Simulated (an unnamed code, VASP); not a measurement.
## Two plane-wave programs on TiO2

File INCAR:

```
SYSTEM = TiO2
ALGO = Normal
EDIFF = 1E-7
EDIFFG = -0.04
ENCUT = 1340
GGA = PE
GGA_COMPAT = .FALSE.
IBRION = 2
ISIF = 3
ISMEAR = 0
ISPIN = 2
LASPH = .TRUE.
LCHARG = .FALSE.
LMAXMIX = 4
LORBIT = 11
LREAL = .FALSE.
LWAVE = .FALSE.
MAGMOM = 1 0 0
NELM = 200
NELMIN = 4
NSW = 90
PREC = Accurate
SIGMA = 0.1
```

KPOINTS

```
k-points
0
G
  6 6 4
  0 0 0
```

Contents of POSCAR:

```
TiO2
1.0
    3.0146707600      0.0000000000      0.0000000000
   -1.5073353800      2.6107814600      0.0000000000
    0.0000000000      0.0000000000      4.2197756600
Ti O
1 2
Direct
    0.0000000000      0.0000000000      0.7781499200
    0.3333333300      0.6666666700      0.9835939400
    0.6666666700      0.3333333300      0.5469803600
```

Input for the unnamed code:

```yaml
crystal:
  lattice:
    - [3.01467076, 0.0, 0.0]
    - [-1.50733538, 2.61078146, 0.0]
    - [0.0, 0.0, 4.21977566]
  atoms:
    - { symbol: Ti, position: [0.0, 0.0, 0.77814992], spin: 1.0 }
    - { symbol: O, position: [0.33333333, 0.66666667, 0.98359394] }
    - { symbol: O, position: [0.66666667, 0.33333333, 0.54698036] }
basis:
  ecutwfc: 420
kpoints:
  mp_grid: { grid: [6, 6, 4] }
hamiltonian:
  xc: pbe
scf:
  occupations: { method: gaussian, width: 0.1 }
  lower_state_search: "off"
output:
  forces: true
  stress: true
  eigenvalues: true
  populations: true
magnetization:
  spin_polarized: true
relax:
  adjacent_minimum: "off"
  f_tol: 0.04
  max_steps: 70
  cell: { stress_tol: 0.4 }
```

Alike in both runs: task relaxation of cell and atoms; functional PBE; k mesh 6 × 6 × 4; occupations gaussian, width 0.1 eV; collinear spin.

```csv
,VASP,unnamed code
version,VASP 6.6.1,unnamed code
potentials or method,"VASP PAW PBE potentials, release 64 (Ti_sv, O_h)","scalar-relativistic, plane waves, PAW"
plane-wave cutoff (eV),1340,420
valence electrons in the cell,24,24
```

|  | VASP | unnamed code | unnamed code less VASP |
| --- | --- | --- | --- |
| gap on the k mesh at the Fermi level, each at its own relaxed structure (eV) | 2.66 | 2.68 | +0.025 |
| net moment per atom (μB) | 0.00 | 0.00 | 0.000 |
| relaxed volume (Å³/atom) | 13.72 | 13.57 | -0.150 |
| relaxed length of the cell vector where the two differ most in proportion (Å) | 5.306 | 5.257 | -0.0491 |

The unnamed code's warnings: seeded moment not kept.

Noted on VASP's run: the volume moved by over 15 %.

Cost of the runs:

- unnamed code: 108 s of wall time on 1 thread of an Intel Xeon Platinum 8259CL (Skylake/Cascade Lake), started by `dft run input.yaml --threads 1 --pin off --max-ram 2560MiB --backend cpu --events-out ev --progress --plain --runs-dir out`.

Each run was timed once on a host shared with other jobs, which can slow it. The unnamed code's time covers its whole relaxation, of 15 steps. The unnamed code was a development build.
